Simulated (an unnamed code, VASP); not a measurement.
## Al2O3: VASP beside the unnamed code

The input INCAR:

```
PREC = Accurate
ENCUT = 600
EDIFF = 1E-7
ISMEAR = 0
SIGMA = 0.01
LREAL = F
LASPH = T
NELM = 80
ALGO = Normal
ISIF = 3
LWAVE = F
LCHARG = F
IBRION = 2
NSW = 80
EDIFFG = -0.001
```

KPOINTS

```
Automatic mesh
0
Gamma
  6 6 6
```

File POSCAR:

```
Al2O3
1.0
    2.3645943923      1.3651992089      4.2972283229
   -2.3645943923      1.3651992089      4.2972283229
    0.0000000000     -2.7303984179      4.2972283228
Al O
4 6
Direct
    0.3520239544      0.3520239544      0.3520239544
    0.1479760456      0.1479760456      0.1479760456
    0.6479760456      0.6479760456      0.6479760456
    0.8520239544      0.8520239544      0.8520239544
    0.5558600132      0.9441399868      0.2500000000
    0.2500000000      0.5558600132      0.9441399868
    0.9441399868      0.2500000000      0.5558600132
    0.4441399868      0.0558600132      0.7500000000
    0.7500000000      0.4441399868      0.0558600132
    0.0558600132      0.7500000000      0.4441399868
```

Input for the unnamed code:

```yaml
crystal:
  lattice:
    - [2.3645943923, 1.3651992089, 4.2972283229]
    - [-2.3645943923, 1.3651992089, 4.2972283229]
    - [0.0, -2.7303984179, 4.2972283228]
  atoms:
    - { symbol: Al, position: [0.3520239544, 0.3520239544, 0.3520239544] }
    - { symbol: Al, position: [0.1479760456, 0.1479760456, 0.1479760456] }
    - { symbol: Al, position: [0.6479760456, 0.6479760456, 0.6479760456] }
    - { symbol: Al, position: [0.8520239544, 0.8520239544, 0.8520239544] }
    - { symbol: O, position: [0.5558600132, 0.9441399868, 0.25] }
    - { symbol: O, position: [0.25, 0.5558600132, 0.9441399868] }
    - { symbol: O, position: [0.9441399868, 0.25, 0.5558600132] }
    - { symbol: O, position: [0.4441399868, 0.0558600132, 0.75] }
    - { symbol: O, position: [0.75, 0.4441399868, 0.0558600132] }
    - { symbol: O, position: [0.0558600132, 0.75, 0.4441399868] }
basis:
  ecutwfc: 420
kpoints:
  mp_grid: { grid: [6, 6, 6] }
hamiltonian:
  xc: lda
scf:
  occupations: { method: fixed }
output:
  forces: true
  stress: true
  eigenvalues: true
relax:
  adjacent_minimum: "off"
  f_tol: 0.001
  max_steps: 60
  cell: { stress_tol: 0.01 }
```

Alike in both runs: task relaxation of cell and atoms; functional LDA; k mesh 6 × 6 × 6; no spin polarisation.

|  | VASP | unnamed code |
| --- | --- | --- |
| version | VASP 6.6.1 | unnamed code |
| potentials or method | VASP PAW LDA potentials, release 64 (Al, O) | scalar-relativistic, plane waves, PAW |
| plane-wave cutoff (eV) | 600 | 420 |
| occupations | gaussian, width 0.01 eV | fixed |
| valence electrons in the cell | 48 | 48 |

|  | VASP | unnamed code | unnamed code less VASP |
| --- | --- | --- | --- |
| gap on the k mesh at the Fermi level, each at its own relaxed structure (eV) | 6.42 | 6.43 | +0.014 |
| relaxed volume (Å³/atom) | 8.34 | 8.32 | -0.016 |
| relaxed length of the cell vector where the two differ most in proportion (Å) | 5.094 | 5.091 | -0.0024 |

LDA's correlation is that of Perdew and Zunger in VASP and of Perdew and Wang (1992) in the unnamed code.

Time and hardware:

- unnamed code: 9.3 s of wall time on 2 threads of an Intel Xeon Platinum 8259CL (Skylake/Cascade Lake), started by `dft run input.yaml --threads 2 --pin off --max-ram 6144MiB --backend cpu --events-out ev --progress --plain --runs-dir out`.

Each run was timed once on a shared host, so it is rough. The unnamed code's time covers its whole relaxation, of 3 steps. The unnamed code was a development build. These times show the scale of the cost.
